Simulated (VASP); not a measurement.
# Mn (Fm-3m) in VASP: further runs

The runs below take Mn through single point, with r2SCAN.

All numbers are computed with VASP 6.6.1; they aren't measurements. Logs are shortened: lines on timing, memory, paths and dates and some standing lists are left out, and cuts for length are marked.

## 1. The cell of the first run

The structure is cubic, space group Fm-3m (No. 225). Conventional cell: a = 3.472 Å, b = 3.472 Å, c = 3.472 Å, α = 90.00°, β = 90.00°, γ = 90.00°. Mn (site symmetry m-3m) has 12 Mn at 2.45 Å within 3.2 Å.

## 2. Single point, r2SCAN

POSCAR reads:

```
Mn
1.0
    0.0000000000      1.7357909665      1.7357909665
    1.7357909665      0.0000000000      1.7357909665
    1.7357909665      1.7357909665      0.0000000000
Mn
1
Direct
    0.0000000000      0.0000000000      0.0000000000
```

INCAR.step1 reads:

```
ALGO     = Normal         # electronic algorithm
EDIFF    = 1E-4           # SCF threshold, eV
ENCUT    = 520            # plane-wave cutoff, eV
GGA      = PE             # functional
ISMEAR   = -1             # smearing method
LASPH    = True           # aspherical terms in the spheres
LCHARG   = False          # write CHGCAR
LREAL    = False          # projectors in reciprocal space
LWAVE    = True           # write WAVECAR
NBANDS   = 12             # bands
NELM     = 80             # most SCF steps
PREC     = Accurate       # precision mode
SIGMA    = 0.1            # smearing width, eV
```

INCAR.step2 reads:

```
ALGO     = Normal         # electronic algorithm
EDIFF    = 1E-6           # SCF threshold, eV
ENCUT    = 520            # plane-wave cutoff, eV
ISIF     = 2              # what is computed and relaxed
ISMEAR   = -1             # smearing method
ISTART   = 1            
LASPH    = True           # aspherical terms in the spheres
LCHARG   = False          # write CHGCAR
LMIXTAU  = True         
LREAL    = False          # projectors in reciprocal space
LWAVE    = False          # write WAVECAR
METAGGA  = R2SCAN         # meta-GGA
NBANDS   = 12             # bands
NELM     = 80             # most SCF steps
PREC     = Accurate       # precision mode
SIGMA    = 0.1            # smearing width, eV
```

KPOINTS reads:

```
k-points
0
Gamma
  25 25 25
```

Potentials or basis: VASP PAW PBE potentials, release 64 (Mn_pv).

Command:

```sh
cat potpaw_PBE.64/Mn_pv/POTCAR > POTCAR
cp INCAR.step1 INCAR
mpirun -np 1 vasp_std > vasp.out
cp INCAR.step2 INCAR
mpirun -np 1 vasp_std > vasp.out
```

OUTCAR:

```text
EDIFF = 1E-6
   ENCUT = 520
   ISIF = 2
   ISMEAR = -1
   ISTART = 1
   LASPH = True
   LREAL = False
   METAGGA = R2SCAN
   NELM = 80
   PREC = Accurate

 ion  position               nearest neighbor table
   1  0.000  0.000  0.000-

  LATTYP: Found a face centered cubic cell.
 ALAT       =     3.4715819330

  Lattice vectors:

 A1 = (   0.0000000000,   1.7357909665,   1.7357909665)
 A2 = (   1.7357909665,   0.0000000000,   1.7357909665)
 A3 = (   1.7357909665,   1.7357909665,   0.0000000000)

Analysis of symmetry for initial positions (statically):
=====================================================================
 Subroutine PRICEL returns:
 Original cell was already a primitive cell.

 Routine SETGRP: Setting up the symmetry group for a
 face centered cubic supercell.

 Subroutine GETGRP returns: Found 48 space group operations
 (whereof 48 operations were pure point group operations)
 out of a pool of 48 trial point group operations.

The static configuration has the point symmetry O_h .

Analysis of symmetry for dynamics (positions and initial velocities):
=====================================================================
 Subroutine PRICEL returns:
 Original cell was already a primitive cell.

 Routine SETGRP: Setting up the symmetry group for a
 face centered cubic supercell.

 Subroutine GETGRP returns: Found 48 space group operations
 (whereof 48 operations were pure point group operations)
 out of a pool of 48 trial point group operations.

The dynamic configuration has the point symmetry O_h .

 Subroutine INISYM returns: Found 48 space group operations
 (whereof 48 operations are pure point group operations),
 and found     1 'primitive' translations

----------------------------------------------------------------------------------------

                                     Primitive cell

  volume of cell :      10.4598

  direct lattice vectors                    reciprocal lattice vectors
     0.000000000  1.735790966  1.735790966    -0.288053118  0.288053118  0.288053118
     1.735790966  0.000000000  1.735790966     0.288053118 -0.288053118  0.288053118
     1.735790966  1.735790966  0.000000000     0.288053118  0.288053118 -0.288053118

  length of vectors
     2.454779126  2.454779126  2.454779126     0.498922636  0.498922636  0.498922636

[... 77 lines left out ...]
   NELM   =     80;   NELMIN=  2; NELMDL=  0     # of ELM steps
   EDIFF  = 0.1E-05   stopping-criterion for ELM
   LREAL  =      F    real-space projection
   EDIFFG = 0.1E-04   stopping-criterion for IOM
   NSW    =      0    number of steps for IOM
   IBRION =     -1    ionic relax: 0-MD 1-quasi-New 2-CG
   NFREE  =      0    steps in history (QN), initial steepest desc. (CG)
   ISIF   =      2    stress and relaxation
   ISYM   =      2    0-nonsym 1-usesym 2-fastsym
   POTIM  = 0.5000    time-step for ionic-motion
   TEBEG  =    0.0;   TEEND  =   0.0 temperature during run
   PSTRESS=    0.0 pullay stress
   NELECT =      13.0000    total number of electrons
   NUPDOWN=      -1.0000    fix difference up-down
   EMIN   =  10.00;   EMAX   =-10.00  energy-range for DOS
   EFERMI =   0.00;   METHOD = LEGACY
   ISMEAR =    -1;   SIGMA  =   0.10  broadening in eV -4-tet -1-fermi 0-gaus
   EFERMI_NEDOS =   21; number of points for ismear=-14 and -15
   IALGO  =     38    algorithm
   IMIX   =      4    mixing-type and parameters
     AMIX     =   0.40;   BMIX     =  1.00
     AMIX_MAG =   1.60;   BMIX_MAG =  1.00
  volume/ion in A,a.u.               =      10.46        70.59
  Fermi-wavevector in a.u.,A,eV,Ry     =   1.760145  3.326192 42.152367  3.098112
  Thomas-Fermi vector in A             =   2.828969
   LORBIT       =      0    0 simple, 1 ext, 2 COOP (PROOUT), +10 PAW based schemes
   METAGGA = R2SCAN    functional components
   LHFCALC =     F    Hartree Fock is set to
   AEXX    =    0.0000 exact exchange contribution
   IVDW    =     0    specifies the selected vdW correction
   LEPSILON=     F    determine dielectric tensor
   LRPA    =     F    only Hartree local field effects (RPA)
 non-spin polarized calculation
  energy-cutoff  :      520.00
  volume of cell :       10.46
 maximum number of plane-waves:       295
   NGX =  9   NGY =  9   NGZ =  9

 number of electron      13.0000014 magnetization

 Free energy of the ion-electron system (eV)
  ---------------------------------------------------
  ext. energy  EPLUGINS =         0.00000000
  ---------------------------------------------------
  free energy    TOTEN  =       -14.27791422 eV

  energy without entropy =      -14.23416495  energy(sigma->0) =      -14.25603959

 E-fermi :  10.8251     XC(G=0): -15.5960

 val. band max:       10.8180269229   @ k =   0.4000   0.3200   0.0000
 cond. band min:      10.8257750042   @ k =   0.2000   0.1600   0.0400
 fundamental gap:      0.0077480814
 Fermi energy:        10.8250711335

 k-point     1 :       0.0000    0.0000    0.0000
  band No.  band energies     occupation
      1     -38.6298      2.00000
      2     -38.6298      2.00000
      3     -38.6296      2.00000
      4       1.8127      2.00000
      5       9.5108      2.00000
      6       9.5109      2.00000
      7       9.5109      2.00000
      8      11.4883      0.00263
      9      11.4883      0.00263
     10      32.9990      0.00000
     11      38.6980      0.00000
     12      39.5348      0.00000
[... 331 lines left out ...]
 k-point    24 :       0.4400    0.0400    0.0000
  band No.  band energies     occupation
      1     -39.4476      2.00000
      2     -38.7425      2.00000
      3     -38.7408      2.00000
      4       5.8372      2.00000
      5       9.4635      2.00000
      6       9.5742      1.99999
      7      10.3565      1.98172
      8      12.5744      0.00000
      9      12.6499      0.00000
     10      21.4823      0.00000
     11      31.9946      0.00000
     12      37.8078      0.00000

 [... further k-points ...]
[... 5 lines left out ...]
  --------------------------------------------------------------------------------------
  -------------------------------------------------------------------------------------
  Total        0.0184140      0.0184140      0.0184140     -0.0000000      0.0000000     -0.0000000
  in kB        2.8205741      2.8205741      2.8205741     -0.0000000      0.0000000     -0.0000000
  external PRESSURE =       2.8205741 kB  Pullay stress =       0.0000000 kB

 VOLUME and BASIS-vectors are now :
 -----------------------------------------------------------------------------
  energy-cutoff  :      520.00
  volume of cell :       10.46
      direct lattice vectors                 reciprocal lattice vectors
     0.000000000  1.735790966  1.735790966    -0.288053118  0.288053118  0.288053118
     1.735790966  0.000000000  1.735790966     0.288053118 -0.288053118  0.288053118
     1.735790966  1.735790966  0.000000000     0.288053118  0.288053118 -0.288053118

 POSITION                                       TOTAL-FORCE (eV/Angst)
 -----------------------------------------------------------------------------------
      0.00000      0.00000      0.00000        -0.000000     -0.000000      0.000000
 -----------------------------------------------------------------------------------
    total drift:                                0.000000     -0.000000      0.000000

  FREE ENERGIE OF THE ION-ELECTRON SYSTEM (eV)
  ---------------------------------------------------
  free  energy   TOTEN  =       -14.2779142209 eV

  energy  without entropy=      -14.2341649495  energy(sigma->0) =      -14.25603959
```

OUTCAR.step1:

```text
EDIFF = 1E-4
   ENCUT = 520
   GGA = PE
   ISMEAR = -1
   LASPH = True
[... 574 lines left out ...]

 POSITION                                       TOTAL-FORCE (eV/Angst)
 -----------------------------------------------------------------------------------
      0.00000      0.00000      0.00000         0.000000      0.000000      0.000000
 -----------------------------------------------------------------------------------
    total drift:                                0.000000     -0.000000      0.000000

  FREE ENERGIE OF THE ION-ELECTRON SYSTEM (eV)
  ---------------------------------------------------
  free  energy   TOTEN  =        -8.9329668005 eV

  energy  without entropy=       -8.8849264475  energy(sigma->0) =       -8.90894662
```

Wall time 6.1 min (1 thread of AMD EPYC 7R43 (Zen 3), shared host); peak memory 0.13 GiB.

Results:

```
Free energy : -14.2779 eV
Pressure    : 0.3 GPa
```

Levels at points of the mesh, in eV from the Fermi level:
| k point | band 5 | band 6 | band 7 | band 8 | band 9 | band 10 |
| --- | --- | --- | --- | --- | --- | --- |
| (0.00, 0.00, 0.00) | -1.31 | -1.31 | -1.31 | 0.66 | 0.66 | 22.17 |

Caveat: the PAW data sets were made with another functional, which shifts forces and pressure a little; the run has no spin polarisation. Spin polarisation is off, so any magnetic state and its effect on volume and gap are missing.

## 3. Single point, r2SCAN

POSCAR reads:

```
Mn
1.0
    0.0000000000      1.7357909671      1.7357909671
    1.7357909671      0.0000000000      1.7357909671
    1.7357909671      1.7357909671      0.0000000000
Mn
1
Direct
    0.0000000000      0.0000000000      0.0000000000
```

INCAR.step1 reads:

```
PREC     = Accurate       # precision mode
ENCUT    = 550            # plane-wave cutoff, eV
ISMEAR   = -1             # smearing method
SIGMA    = 0.1            # smearing width, eV
LREAL    = False          # projectors in reciprocal space
LASPH    = True           # aspherical terms in the spheres
NELM     = 120            # most SCF steps
NBANDS   = 12             # bands
GGA      = PE             # functional
ALGO     = Normal         # electronic algorithm
EDIFF    = 1E-5           # SCF threshold, eV
LWAVE    = True           # write WAVECAR
LCHARG   = False          # write CHGCAR
GGA_COMPAT= False
```

INCAR.step2 reads:

```
PREC     = Accurate       # precision mode
ENCUT    = 550            # plane-wave cutoff, eV
EDIFF    = 1E-6           # SCF threshold, eV
ISMEAR   = -1             # smearing method
SIGMA    = 0.1            # smearing width, eV
LREAL    = False          # projectors in reciprocal space
LASPH    = True           # aspherical terms in the spheres
NELM     = 120            # most SCF steps
ALGO     = Normal         # electronic algorithm
ISIF     = 2              # what is computed and relaxed
LWAVE    = False          # write WAVECAR
LCHARG   = False          # write CHGCAR
METAGGA  = R2SCAN         # meta-GGA
LMIXTAU  = True         
NBANDS   = 12             # bands
ISTART   = 1            
GGA_COMPAT= False
```

KPOINTS reads:

```
Automatic mesh
0
Gamma
  8 8 8
```

Potentials or basis: VASP PAW PBE potentials, release 64 (Mn_pv).

Command:

```sh
cat potpaw_PBE.64/Mn_pv/POTCAR > POTCAR
cp INCAR.step1 INCAR
mpirun -np 1 vasp_std > vasp.out
cp INCAR.step2 INCAR
mpirun -np 1 vasp_std > vasp.out
```

Wall time 29 s (1 thread of AMD EPYC 7R13, shared host); peak memory 0.1 GiB.

Results (log left out):

- Free energy: -14.2702 eV
- Pressure: 0.2 GPa

Levels at points of the mesh, in eV from the Fermi level:
| k point | band 3 | band 4 | band 5 | band 6 | band 7 | band 8 | band 9 | band 10 | band 11 | band 12 |
| --- | --- | --- | --- | --- | --- | --- | --- | --- | --- | --- |
| (0.00, 0.00, 0.00) | -49.48 | -9.06 | -1.34 | -1.34 | -1.34 | 0.62 | 0.62 | 22.11 | 28.65 | 28.65 |
| (0.50, 0.00, 0.00) | -49.59 | -5.02 | -1.38 | -1.38 | 0.26 | 1.79 | 1.79 | 9.61 | 20.94 | 27.68 |
| (0.50, 0.50, 0.00) | -49.78 | -5.16 | -4.37 | 1.83 | 2.06 | 2.06 | 3.55 | 12.96 | 16.79 | 16.79 |

Caveat: the k points lie up to 0.39 Å⁻¹ apart; the PAW data sets were made with another functional, which shifts forces and pressure a little; the run has no spin polarisation. Spin polarisation is off, so any magnetic state and its effect on volume and gap are missing.
